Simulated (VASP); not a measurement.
HgTe, 2 atoms in the cell. The structure is cubic, space group F-43m (No. 216). Conventional cell: a = 6.314 Å, b = 6.314 Å, c = 6.314 Å, α = 90.00°, β = 90.00°, γ = 90.00°. Hg (site symmetry -43m) has 4 Te at 2.73 Å within 3.6 Å. Within 3.6 Å of Te (site symmetry -43m) lie 4 Hg at 2.73 Å. 

- Program: VASP 6.6.1
- Task: vibrations by perturbation theory
- Functional: PBE
- Potentials or basis: VASP PAW PBE potentials, release 64 (Hg, Te)
- Cutoff: 520 eV
- k mesh: 12 × 12 × 12
- Occupations: fermi-dirac, width 0.15 eV
- Spin: no spin polarisation
- Dipole correction: no
- Further INCAR settings: ALGO = Fast; EDIFF = 1e-08; IBRION = 8; NSW = 1

Potentials or basis: VASP PAW PBE potentials, release 64 (Hg, Te).

Launch:

```bash
$ cat potpaw_PBE.64/Hg/POTCAR potpaw_PBE.64/Te/POTCAR > POTCAR
$ mpirun -np 1 vasp_std > vasp.out
```

Hardware: 1 thread of Oxide Virtual Turin-like Processor (shared host).

Estimate the wall time of this run.

It took 19 min on 1 thread of Oxide Virtual Turin-like Processor (shared host), peak memory 0.63 GiB. Counts: scf iterations 44, k points 72.
